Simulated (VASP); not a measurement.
A run of VASP 6.6.1 is set up as follows.

Contents of INCAR:

```
  PREC = Accurate
  ENCUT = 520
  EDIFF = 1E-8
  ISMEAR = -1
  SIGMA = 0.01
  LREAL = Auto
  LASPH = T
  NELM = 80
  ALGO = Normal
  ISIF = 2
  LWAVE = F
  LCHARG = F
  GGA = PE
  LEFG = T
  NELECT = 216.0
  NBANDS = 142
```

File KPOINTS:

```
Automatic mesh
0
Gamma
  3 3 3
```

The input POSCAR:

```
Mg27ClO26
1.0
    0.0000000000      6.3255000000      6.3255000000
    6.3255000000      0.0000000000      6.3255000000
    6.3255000000      6.3255000000      0.0000000000
Mg Cl O
27 1 26
Direct
    0.0000000000      0.0000000000      0.0000000000
    0.0000000000      0.0000000000      0.3333333333
    0.0000000000      0.0000000000      0.6666666667
    0.0000000000      0.3333333333      0.0000000000
    0.0000000000      0.3333333333      0.3333333333
    0.0000000000      0.3333333333      0.6666666667
    0.0000000000      0.6666666667      0.0000000000
    0.0000000000      0.6666666667      0.3333333333
    0.0000000000      0.6666666667      0.6666666667
    0.3333333333      0.0000000000      0.0000000000
    0.3333333333      0.0000000000      0.3333333333
    0.3333333333      0.0000000000      0.6666666667
    0.3333333333      0.3333333333      0.0000000000
    0.3333333333      0.3333333333      0.3333333333
    0.3333333333      0.3333333333      0.6666666667
    0.3333333333      0.6666666667      0.0000000000
    0.3333333333      0.6666666667      0.3333333333
    0.3333333333      0.6666666667      0.6666666667
    0.6666666667      0.0000000000      0.0000000000
    0.6666666667      0.0000000000      0.3333333333
    0.6666666667      0.0000000000      0.6666666667
    0.6666666667      0.3333333333      0.0000000000
    0.6666666667      0.3333333333      0.3333333333
    0.6666666667      0.3333333333      0.6666666667
    0.6666666667      0.6666666667      0.0000000000
    0.6666666667      0.6666666667      0.3333333333
    0.6666666667      0.6666666667      0.6666666667
    0.1666666667      0.1666666667      0.1666666667
    0.1666666667      0.1666666667      0.5000000000
    0.1666666667      0.1666666667      0.8333333333
    0.1666666667      0.5000000000      0.1666666667
    0.1666666667      0.5000000000      0.5000000000
    0.1666666667      0.5000000000      0.8333333333
    0.1666666667      0.8333333333      0.1666666667
    0.1666666667      0.8333333333      0.5000000000
    0.1666666667      0.8333333333      0.8333333333
    0.5000000000      0.1666666667      0.1666666667
    0.5000000000      0.1666666667      0.5000000000
    0.5000000000      0.1666666667      0.8333333333
    0.5000000000      0.5000000000      0.1666666667
    0.5000000000      0.5000000000      0.5000000000
    0.5000000000      0.5000000000      0.8333333333
    0.5000000000      0.8333333333      0.1666666667
    0.5000000000      0.8333333333      0.5000000000
    0.5000000000      0.8333333333      0.8333333333
    0.8333333333      0.1666666667      0.1666666667
    0.8333333333      0.1666666667      0.5000000000
    0.8333333333      0.1666666667      0.8333333333
    0.8333333333      0.5000000000      0.1666666667
    0.8333333333      0.5000000000      0.5000000000
    0.8333333333      0.5000000000      0.8333333333
    0.8333333333      0.8333333333      0.1666666667
    0.8333333333      0.8333333333      0.5000000000
    0.8333333333      0.8333333333      0.8333333333
```

Potentials or basis: VASP PAW PBE potentials, release 64 (Mg, Cl, O).

Launch:

```console
$ cat potpaw_PBE.64/Mg/POTCAR potpaw_PBE.64/Cl/POTCAR potpaw_PBE.64/O/POTCAR > POTCAR
$ mpirun -np 1 vasp_std > vasp.out
```

(1) What does it give for the largest force?

Results:

(1) 5.322 eV/Å.

Caveat: the cell carries a net charge on a neutralising background, which shifts energy and pressure; without QUAD_EFG the Cq values of the log hold for a quadrupole moment of 1 mb, not for the nuclei.

Timing: the VASP run behind this (54 atoms in its input) needed 18 min of wall time on one MPI rank of Intel Xeon 8481C. The host was shared, so the time is rough.
